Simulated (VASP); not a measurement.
Input of a VASP 6.6.1 run:

INCAR

```
  PREC = Accurate
  ENCUT = 520
  EDIFF = 1E-6
  ISMEAR = 0
  SIGMA = 0.05
  LREAL = False
  LASPH = True
  NELM = 120
  ALGO = Normal
  ISIF = 2
  LWAVE = False
  LCHARG = False
  LDIPOL = True
  IDIPOL = 3
  DIPOL = 0.5 0.5 0.410
  GGA = PE
  IVDW = 12
  NBANDS = 50
  GGA_COMPAT = False
  NELMDL = -8
```

File KPOINTS:

```
Automatic mesh
0
Gamma
  7 8 1
```

The input POSCAR:

```
SnO
1.0
    3.9397224397      0.0000000000      0.0000000000
    0.0000000000      3.3762906050      0.0000000000
    0.0000000000      0.0000000000     22.8268132960
Sn O
4 4
Direct
    0.1289478484      0.2500000000      0.3138154483
    0.6289478484      0.7500000000      0.1971365841
    0.1289478484     -0.1250000000      0.6232500836
    0.6289478484      0.3750000000      0.5065712195
    0.4310521516      0.7500000000      0.2846288212
   -0.0689478484      0.2500000000      0.2263232112
    0.4310521516      0.3750000000      0.5940634566
   -0.0689478484     -0.1250000000      0.5357578465
```

Potentials or basis: VASP PAW PBE potentials, release 64 (Sn_d, O).

Run with:

```sh
$ cat potpaw_PBE.64/Sn_d/POTCAR potpaw_PBE.64/O/POTCAR > POTCAR
$ mpirun -np 1 vasp_std > vasp.out
```

Task: What does it give for the dispersion energy per atom?

Result: -0.163 eV.

Task: What does it give for the band gap on the k mesh?

Result: 2.35 eV (least direct gap 2.44 eV).

Forces on the atoms (eV/Å):
```
Sn  -0.025 -0.002  0.163
Sn  -0.029 -0.001 -0.072
Sn  -0.029  0.001  0.072
Sn  -0.025  0.002 -0.163
O    0.029 -0.001  0.014
O    0.026  0.001 -0.007
O    0.026 -0.001  0.007
O    0.029  0.001 -0.014
```

Caveat: the cell differs from its parent crystal (layers slid over each other); spin-orbit coupling is left out, which moves the levels of the heavy elements.

Time and hardware: the PBE+D3(BJ) single point behind this (8 atoms in its input) took 14 min (wall time) on one MPI rank of virtual AMD Turin. The host was shared with other jobs, which can slow a run.
